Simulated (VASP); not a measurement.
A run of VASP 6.6.1 is set up as follows.

The input INCAR:

```
PREC = Accurate
ENCUT = 520
EDIFF = 1E-6
ISMEAR = -1
SIGMA = 0.05
LREAL = False
LASPH = True
NELM = 60
ALGO = Normal
ISIF = 2
LWAVE = False
LCHARG = False
GGA = PE
NBANDS = 13
```

File KPOINTS:

```
Automatic mesh
0
Gamma
  13 13 13
```

File POSCAR:

```
Ge
1.0
    2.7300352061      0.0000000000      0.0000000000
    0.0000000000      2.7300352061      0.0000000000
    0.0000000000      0.0000000000      2.7300352061
Ge
1
Direct
    0.0000000000      0.0000000000      0.0000000000
```

Potentials or basis: VASP PAW PBE potentials, release 64 (Ge_d).

Run with:

```console
$ cat potpaw_PBE.64/Ge_d/POTCAR > POTCAR
$ mpirun -np 1 vasp_std > vasp.out
```

(1) Predict the pressure.

(2) Predict the band gap on the k mesh.

## Answers

(1) -1.4 GPa.

(2) zero (band 7 reaches 12.17 eV, above the bottom of band 8 at 3.49 eV).

Timing: the PBE single point behind this took 22 s of wall time on one MPI rank of Intel Xeon 8259CL. The host was shared with other jobs.
